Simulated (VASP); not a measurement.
# Al (a cell with a defect) in VASP: further runs, part 2 of 2

VASP 6.6.1. The steps go on from the part before.

## Step 3: Single point, PBEsol

File INCAR:

```
SYSTEM = Al
PREC = Accurate ; ENCUT = 400
EDIFF = 1E-6 ; ISMEAR = -1
SIGMA = 0.15 ; LREAL = Auto
LASPH = .True. ; NELM = 120
ALGO = Normal ; ISIF = 2
LWAVE = .False. ; LCHARG = .True.
GGA = PS ; LELF = .True.
LVHAR = .True. ; NBANDS = 68
GGA_COMPAT = .False.
```

File KPOINTS:

```
regular mesh
0
Gamma
  1 1 1
  0 0 0
```

File POSCAR:

```
Al
1.0
    8.1000000000      0.0000000000      0.0000000000
    0.0000000000      8.1000000000      0.0000000000
    0.0000000000      0.0000000000      8.1000000000
Al
31
Direct
    0.4990000000      0.0000000000     -0.0010000000
    0.7500000000      0.2510000000     -0.0010000000
    1.0010000000      0.0000000000      0.5010000000
    0.0010000000      0.0000000000     -0.0010000000
    0.2500000000      0.2517555556     -0.0017555556
    0.4982444444      0.5000000000     -0.0017555556
    0.7500000000      0.7490000000     -0.0010000000
    0.2500000000      0.0000000000      0.2500000000
    0.4990000000      0.2510000000      0.2500000000
    0.7500000000      0.5000000000      0.2500000000
    0.4990000000      0.0000000000      0.5010000000
    0.7500000000      0.2510000000      0.5010000000
    0.7500000000      0.0000000000      0.7500000000
    0.0017555556      0.5000000000     -0.0017555556
    0.2500000000      0.7482444444     -0.0017555556
    0.0010000000      0.2510000000      0.2500000000
    0.2500000000      0.5000000000      0.2500000000
    0.4990000000      0.7490000000      0.2500000000
    0.2500000000      0.2517555556      0.5017555556
    0.4982444444      0.5000000000      0.5017555556
    0.7500000000      0.7490000000      0.5010000000
    0.2500000000      0.0000000000      0.7500000000
    0.4982444444      0.2517555556      0.7500000000
    0.7500000000      0.5000000000      0.7500000000
    0.0010000000      0.7490000000      0.2500000000
    0.0017555556      0.5000000000      0.5017555556
    0.2500000000      0.7482444444      0.5017555556
    0.0017555556      0.2517555556      0.7500000000
    0.2500000000      0.5000000000      0.7500000000
    0.4982444444      0.7482444444      0.7500000000
    0.0017555556      0.7482444444      0.7500000000
```

Potentials or basis: VASP PAW PBE potentials, release 64 (Al).

On the command line:

```
$ cat potpaw_PBE.64/Al/POTCAR > POTCAR
$ mpirun -np 1 vasp_gam > vasp.out
```

OUTCAR:

```text
SYSTEM = Al
   PREC = Accurate
   ENCUT = 400
   EDIFF = 1E-6
   ISMEAR = -1
   LREAL = Auto
   LASPH = .True.
   NELM = 120
   ISIF = 2
   GGA = PS

 ion  position               nearest neighbor table
   1  0.499  0.000  0.999-  22 2.85  13 2.86   8 2.86  15 2.87   5 2.87  23 2.87  30 2.87  18 2.88
                             9 2.88   7 2.88   2 2.88
   2  0.750  0.251  0.999-  24 2.85  13 2.86  10 2.86  14 2.87  23 2.87   6 2.87  28 2.87  16 2.88
                             4 2.88   1 2.88   9 2.88
   3  0.001  0.000  0.501-  22 2.85  13 2.86   8 2.86  19 2.87  27 2.87  28 2.87  31 2.87  25 2.88
                            12 2.88  21 2.88  16 2.88
   4  0.001  0.000  0.999-  22 2.85  13 2.86   8 2.86  15 2.87   5 2.87  28 2.87  31 2.87   7 2.88
                            25 2.88   2 2.88  16 2.88
   5  0.250  0.252  0.998-   6 2.84  14 2.84  23 2.84  28 2.84  29 2.84  22 2.86  17 2.86   9 2.87
                             4 2.87  16 2.87   1 2.87   8 2.88
   6  0.498  0.500  0.998-   5 2.84  15 2.84  23 2.84  29 2.84  30 2.84  17 2.86  24 2.86   9 2.87
                             2 2.87   7 2.87  18 2.87  10 2.88
   7  0.750  0.749  0.999-  24 2.85  13 2.86  10 2.86  14 2.87   6 2.87  30 2.87  31 2.87   1 2.88
                            25 2.88   4 2.88  18 2.88
[... 280 lines left out ...]
      4      -1.2348      2.00000
      5      -1.2348      2.00000
      6      -1.2348      2.00000
[... 50 lines left out ...]
     57       8.7604      0.00190
     58       8.7604      0.00190
 [bands above 58 left out]

------------------------ aborting loop because EDIFF is reached ----------------------------------------

  FORCE on cell =-STRESS in cart. coord.  units (eV):
  Direction    XX          YY          ZZ          XY          YZ          ZX
  --------------------------------------------------------------------------------------
  -------------------------------------------------------------------------------------
  Total      -13.7197346    -13.7197346    -13.7197346     -0.0000000      0.0000000      0.0000000
  in kB      -41.3619719    -41.3619719    -41.3619719     -0.0000000      0.0000000      0.0000000
  external PRESSURE =     -41.3619719 kB  Pullay stress =       0.0000000 kB

 VOLUME and BASIS-vectors are now :
 -----------------------------------------------------------------------------
  energy-cutoff  :      400.00
  volume of cell :      531.44
      direct lattice vectors                 reciprocal lattice vectors
     8.100000000  0.000000000  0.000000000     0.123456790  0.000000000  0.000000000
     0.000000000  8.100000000  0.000000000     0.000000000  0.123456790  0.000000000
     0.000000000  0.000000000  8.100000000     0.000000000  0.000000000  0.123456790

 POSITION                                       TOTAL-FORCE (eV/Angst)
 -----------------------------------------------------------------------------------
      4.04190      0.00000      8.09190        -0.062911      0.000000     -0.062911
      6.07500      2.03310      8.09190         0.000000      0.062911     -0.062911
      0.00810      0.00000      4.05810         0.062911      0.000000      0.062911
      0.00810      0.00000      8.09190         0.062911      0.000000     -0.062911
      2.02500      2.03922      8.08578         0.000000      0.081680     -0.081680
      4.03578      4.05000      8.08578        -0.081680      0.000000     -0.081680
[... 23 lines left out ...]
      4.03578      6.06078      6.07500        -0.081680     -0.081680      0.000000
      0.01422      6.06078      6.07500         0.081680     -0.081680      0.000000
 -----------------------------------------------------------------------------------
    total drift:                               -0.000000     -0.000000     -0.000000

  FREE ENERGIE OF THE ION-ELECTRON SYSTEM (eV)
  ---------------------------------------------------
  free  energy   TOTEN  =      -110.8890182452 eV

  energy  without entropy=     -109.7181534004  energy(sigma->0) =     -110.30358582
```

OSZICAR:

```text
N       E                     dE             d eps       ncg     rms          rms(c)
DAV:   1     0.255972370559E+03    0.25597E+03   -0.31698E+04   136   0.941E+02
DAV:   2    -0.791624030806E+02   -0.33513E+03   -0.30435E+03   184   0.154E+02
DAV:   3    -0.111462405745E+03   -0.32300E+02   -0.30210E+02   176   0.400E+01
DAV:   4    -0.112619642821E+03   -0.11572E+01   -0.10812E+01   168   0.761E+00
DAV:   5    -0.112654229923E+03   -0.34587E-01   -0.34375E-01   176   0.148E+00    0.854E+00
DAV:   6    -0.111399960717E+03    0.12543E+01   -0.31284E+00   156   0.434E+00    0.502E+00
DAV:   7    -0.111079010638E+03    0.32095E+00   -0.66314E-01   160   0.228E+00    0.299E+00
DAV:   8    -0.110896122181E+03    0.18289E+00   -0.21666E-01   144   0.122E+00    0.621E-01
DAV:   9    -0.110890583869E+03    0.55383E-02   -0.11194E-02   184   0.287E-01    0.501E-01
DAV:  10    -0.110889341810E+03    0.12421E-02   -0.21644E-03   160   0.106E-01    0.167E-01
DAV:  11    -0.110889021982E+03    0.31983E-03   -0.40180E-04   144   0.525E-02    0.533E-02
DAV:  12    -0.110889021813E+03    0.16947E-06   -0.32382E-05   160   0.154E-02    0.213E-02
DAV:  13    -0.110889019090E+03    0.27231E-05   -0.90933E-06   160   0.738E-03    0.364E-03
DAV:  14    -0.110889018245E+03    0.84441E-06   -0.10144E-06    88   0.268E-03
   1 F= -.11088902E+03 E0= -.11030359E+03  d E =-.117086E+01
```

Wall time 56 s (1 thread of Intel Xeon 8481C, shared host); peak memory 0.38 GiB.

What came out:

```
Free energy            : -110.8890 eV
Pressure               : -4.1 GPa
Largest force          : 0.116 eV/Å
Band gap on the k mesh : zero (an odd number of electrons rules out a gap without spin polarisation)
```

Forces on the atoms (eV/Å):
```
Al  -0.063  0.000 -0.063
Al   0.000  0.063 -0.063
Al   0.063  0.000  0.063
Al   0.063  0.000 -0.063
Al   0.000  0.082 -0.082
Al  -0.082  0.000 -0.082
Al   0.000 -0.063 -0.063
Al   0.000  0.000  0.000
Al  -0.063  0.063  0.000
Al   0.000  0.000  0.000
Al  -0.063  0.000  0.063
Al   0.000  0.063  0.063
Al   0.000  0.000  0.000
Al   0.082  0.000 -0.082
Al   0.000 -0.082 -0.082
Al   0.063  0.063  0.000
Al   0.000  0.000  0.000
Al  -0.063 -0.063  0.000
Al   0.000  0.082  0.082
Al  -0.082  0.000  0.082
Al   0.000 -0.063  0.063
Al   0.000  0.000  0.000
Al  -0.082  0.082  0.000
Al   0.000  0.000  0.000
Al   0.063 -0.063  0.000
Al   0.082  0.000  0.082
Al   0.000 -0.082  0.082
Al   0.082  0.082  0.000
Al   0.000  0.000  0.000
Al  -0.082 -0.082  0.000
Al   0.082 -0.082  0.000
```

Levels at points of the mesh, in eV from the Fermi level:
```
           k point  band 42  band 43  band 44  band 45  band 46  band 47  band 48  band 49
(0.00, 0.00, 0.00)    -0.87    -0.54    -0.54    -0.54     0.02     0.16     0.16     0.16
```

Caveat: the k points lie up to 0.78 Å⁻¹ apart, too coarse for converged energies and pressures of a metal; the PAW data sets were made with another functional, which shifts forces and pressure a little.

## Step 4: Single point, PBEsol

File INCAR:

```
SYSTEM = Al
ALGO = Normal ; EDIFF = 1E-6
ENCUT = 400 ; GGA = PS
GGA_COMPAT = .False. ; ISIF = 2
ISMEAR = -1 ; LASPH = .True.
LCHARG = .False. ; LREAL = Auto
LWAVE = .False. ; NBANDS = 68
NELM = 120 ; PREC = Accurate
SIGMA = 0.15
```

File KPOINTS:

```
k-points
0
Gamma
  2 2 2
  0 0 0
```

File POSCAR:

```
Al
1.0
    8.1000000000      0.0000000000      0.0000000000
    0.0000000000      8.1000000000      0.0000000000
    0.0000000000      0.0000000000      8.1000000000
Al
31
Direct
    0.5001325926     -0.0003393827     -0.0008272840
    0.7484124691      0.2513812346     -0.0008049383
    0.7489716049     -0.0003781481      0.2480369136
    0.0001176543     -0.0004269136     -0.0008002469
    0.2518358025      0.2513918519     -0.0008488889
    0.5000781481      0.4995782716     -0.0007727160
    0.7483903704      0.7479012346     -0.0007349383
    0.2511546914     -0.0004555556      0.2480451852
    0.5000609877      0.2512783951      0.2474597531
    0.7483923457      0.4995866667      0.2474800000
    0.5001682716     -0.0004533333      0.4993165432
    0.7489908642      0.2506098765      0.4991248148
    0.7489644444     -0.0004195062      0.7503297531
    0.0001774074      0.4996227160     -0.0008354321
    0.2518413580      0.7478837037     -0.0009237037
    0.0001086420      0.2506890123      0.2480739506
    0.2518533333      0.4995512346      0.2474140741
    0.5000971605      0.7479808642      0.2474375309
    0.2512658025      0.2506264198      0.4990914815
    0.5001569136      0.4996011111      0.4991649383
    0.7489687654      0.7484340741      0.4992370370
    0.2513022222     -0.0003886420      0.7503637037
    0.5002016049      0.2514579012      0.7508790123
    0.7483923457      0.4995725926      0.7509313580
    0.0001814815      0.7484144444      0.2481019753
    0.0001571605      0.4994881481      0.4992412346
    0.2512354321      0.7484791358      0.4991117284
    0.0001206173      0.2506283951      0.7502645679
    0.2518750617      0.4995613580      0.7508261728
    0.5001108642      0.7478293827      0.7509356790
    0.0001400000      0.7485400000      0.7502993827
```

Potentials or basis: VASP PAW PBE potentials, release 64 (Al).

On the command line:

```
$ cat potpaw_PBE.64/Al/POTCAR > POTCAR
$ mpirun -np 1 vasp_std > vasp.out
```

OUTCAR:

```text
SYSTEM = Al
   EDIFF = 1E-6
   ENCUT = 400
   GGA = PS
   ISIF = 2
   ISMEAR = -1
   LASPH = .True.
   LREAL = Auto
   NELM = 120
   PREC = Accurate

 ion  position               nearest neighbor table
   1  0.500  1.000  0.999-  22 2.85  13 2.85   3 2.85   8 2.85   9 2.86  18 2.86   2 2.86   7 2.86
                             5 2.86  15 2.86  30 2.86  23 2.86
   2  0.748  0.251  0.999-  24 2.84  10 2.84  23 2.84   6 2.84   9 2.84   1 2.86  14 2.86  16 2.87
                             3 2.87  28 2.87  13 2.87   4 2.88
   3  0.749  1.000  0.248-   1 2.85   4 2.86  11 2.86   7 2.87  18 2.87   9 2.87   2 2.87  12 2.88
                            16 2.88  21 2.88  25 2.88
   4  0.000  1.000  0.999-   8 2.86  31 2.86   3 2.86  28 2.86  16 2.86  22 2.86  13 2.86  25 2.86
                             7 2.88  15 2.88   2 2.88   5 2.88
   5  0.252  0.251  0.999-  17 2.84   6 2.84  29 2.84   9 2.84  23 2.84  14 2.86   1 2.86  22 2.87
                            28 2.87  16 2.87   8 2.87   4 2.88
   6  0.500  0.500  0.999-  17 2.84   5 2.84  23 2.84   2 2.84   9 2.84  15 2.84  30 2.84  10 2.84
                            29 2.84  24 2.84  18 2.84   7 2.84
   7  0.748  0.748  0.999-  18 2.84  10 2.84  30 2.84   6 2.84  24 2.84   1 2.86  14 2.86   3 2.87
                            13 2.87  25 2.87  31 2.87   4 2.88
   8  0.251  1.000  0.248-   1 2.85   4 2.86  11 2.87  18 2.87  15 2.87   9 2.87   5 2.87  25 2.88
                            19 2.88  27 2.88  16 2.88
   9  0.500  0.251  0.247-  17 2.84   6 2.84   5 2.84   2 2.84  10 2.84   1 2.86  20 2.86  19 2.87
[... 31 lines left out ...]
  25  0.000  0.748  0.248-  14 2.85   4 2.86  26 2.86  17 2.87  10 2.87   7 2.87  15 2.87  27 2.88
                             8 2.88  21 2.88   3 2.88
  26  0.000  0.499  0.499-  28 2.86  16 2.86  19 2.86  12 2.86  25 2.86  27 2.86  31 2.86  21 2.86
                            29 2.88  24 2.88  17 2.88  10 2.88
  27  0.251  0.748  0.499-  20 2.85  11 2.86  26 2.86  18 2.87  17 2.87  29 2.87  30 2.87  25 2.88
                             8 2.88  31 2.88  22 2.88
  28  0.000  0.251  0.750-  14 2.85  26 2.86   4 2.86   5 2.87   2 2.87  24 2.87  29 2.87  22 2.88
                            13 2.88  12 2.88  19 2.88
  29  0.252  0.500  0.751-  23 2.84   5 2.84  30 2.84  15 2.84   6 2.84  20 2.86  14 2.86  27 2.87
                            19 2.87  28 2.87  31 2.87  26 2.88
  30  0.500  0.748  0.751-  15 2.84  29 2.84  24 2.84   6 2.84   7 2.84  20 2.86   1 2.86  21 2.87
                            22 2.87  13 2.87  27 2.87  11 2.88
  31  0.000  0.749  0.750-  14 2.85   4 2.86  26 2.86  15 2.87  29 2.87  24 2.87   7 2.87  13 2.88
[... 214 lines left out ...]
   NGX = 27   NGY = 27   NGZ = 27

 number of electron      93.0000004 magnetization

 Free energy of the ion-electron system (eV)
  ---------------------------------------------------
  ext. energy  EPLUGINS =         0.00000000
  ---------------------------------------------------
  free energy    TOTEN  =      -125.90809591 eV

  energy without entropy =     -124.75657001  energy(sigma->0) =     -125.33233296

 E-fermi :   7.2619     XC(G=0): -10.0875

 val. band max:        7.2497243534   @ k =   0.0000   0.5000   0.0000
 cond. band min:       7.5795135638   @ k =   0.0000   0.5000   0.0000
 fundamental gap:      0.3297892104
 Fermi energy:         7.2619456046

 k-point     1 :       0.0000    0.0000    0.0000
  band No.  band energies     occupation
      1      -3.4341      2.00000
      2      -1.2902      2.00000
      3      -1.2899      2.00000
      4      -1.2317      2.00000
      5      -1.2316      2.00000
      6      -1.2311      2.00000
[... 477 lines left out ...]
     57      10.9477      0.00000
     58      11.0163      0.00000
 [bands above 58 left out]

------------------------ aborting loop because EDIFF is reached ----------------------------------------

  FORCE on cell =-STRESS in cart. coord.  units (eV):
  Direction    XX          YY          ZZ          XY          YZ          ZX
  --------------------------------------------------------------------------------------
  -------------------------------------------------------------------------------------
  Total       -6.9972571     -6.9982092     -6.9948719      0.0012211     -0.0012175      0.0009728
  in kB      -21.0951858    -21.0980563    -21.0879949      0.0036813     -0.0036705      0.0029328
  external PRESSURE =     -21.0937457 kB  Pullay stress =       0.0000000 kB

 VOLUME and BASIS-vectors are now :
 -----------------------------------------------------------------------------
  energy-cutoff  :      400.00
  volume of cell :      531.44
      direct lattice vectors                 reciprocal lattice vectors
     8.100000000  0.000000000  0.000000000     0.123456790  0.000000000  0.000000000
     0.000000000  8.100000000  0.000000000     0.000000000  0.123456790  0.000000000
     0.000000000  0.000000000  8.100000000     0.000000000  0.000000000  0.123456790

 POSITION                                       TOTAL-FORCE (eV/Angst)
 -----------------------------------------------------------------------------------
      4.05107      8.09725      8.09330        -0.001072     -0.000484     -0.000048
      6.06214      2.03619      8.09348        -0.000430     -0.000113      0.000473
      6.06667      8.09694      2.00910         0.001905     -0.000794      0.001407
      0.00095      8.09654      8.09352        -0.000618      0.000859     -0.000073
      2.03987      2.03627      8.09312         0.000862     -0.001667      0.000481
      4.05063      4.04658      8.09374         0.001687      0.001706     -0.000225
[... 23 lines left out ...]
      4.05090      6.05742      6.08258         0.000528     -0.000964      0.000896
      0.00113      6.06317      6.07742        -0.001054     -0.002052     -0.001988
 -----------------------------------------------------------------------------------
    total drift:                               -0.001225     -0.000532      0.000524

  FREE ENERGIE OF THE ION-ELECTRON SYSTEM (eV)
  ---------------------------------------------------
  free  energy   TOTEN  =      -125.9080959119 eV

  energy  without entropy=     -124.7565700087  energy(sigma->0) =     -125.33233296
```

Run time: 4.7 min. Hardware: 1 thread of Intel Xeon 8481C, shared host; peak memory 0.44 GiB.

Results:

```yaml
Free_energy: -125.9081 eV
Pressure: -2.1 GPa
Largest_force: 0.004 eV/Å
Band_gap_on_the_k_mesh: zero (an odd number of electrons rules out a gap without spin polarisation)
```

Forces on the atoms (eV/Å):
```
Al  -0.001  0.000  0.000
Al   0.000  0.000  0.000
Al   0.002 -0.001  0.001
Al  -0.001  0.001  0.000
Al   0.001 -0.002  0.000
Al   0.002  0.002  0.000
Al   0.000 -0.002 -0.001
Al   0.002  0.001  0.000
Al   0.001  0.000 -0.001
Al   0.000  0.001 -0.001
Al  -0.002  0.001 -0.003
Al   0.001  0.001  0.001
Al   0.002  0.000  0.000
Al  -0.002 -0.001 -0.001
Al   0.001 -0.001  0.004
Al   0.000 -0.001 -0.001
Al   0.000  0.002  0.001
Al   0.000 -0.003 -0.001
Al   0.000  0.000  0.002
Al  -0.002 -0.001 -0.001
Al   0.003  0.001 -0.001
Al   0.000  0.001 -0.003
Al  -0.002 -0.002  0.001
Al   0.001  0.001  0.001
Al  -0.002  0.001  0.000
Al  -0.001  0.002 -0.001
Al   0.000  0.000  0.003
Al   0.000  0.000  0.000
Al   0.000  0.001  0.001
Al   0.001 -0.001  0.001
Al  -0.001 -0.002 -0.002
```

Caveat: the k points lie up to 0.39 Å⁻¹ apart, too coarse for converged energies and pressures of a metal; the PAW data sets were made with another functional, which shifts forces and pressure a little.

## Step 5: Summary

```csv
cell,k mesh,cutoff (eV),gap on the mesh (eV),pressure (GPa),largest force (eV/Å)
"as given, atomic positions A",2 × 2 × 2,520,none,-2.1,0.01
"as given, atomic positions B",1 × 1 × 1,400,none,-4.1,0.12
"as given, atomic positions A",2 × 2 × 2,400,none,-2.1,-
```

Alike in all rows: task single point; level PBEsol; potentials or basis VASP PAW PBE potentials, release 64 (Al); no spin polarisation; smearing fermi-dirac 0.15 eV.

Caveats: all runs use coarse meshes; the PAW data sets were made with another functional, which shifts forces and pressure a little.

Total energies depend on the potentials used, so only differences within one code and one set of settings carry meaning.

The gap in the log of VASP goes by the Fermi energy; the results here count the filled bands.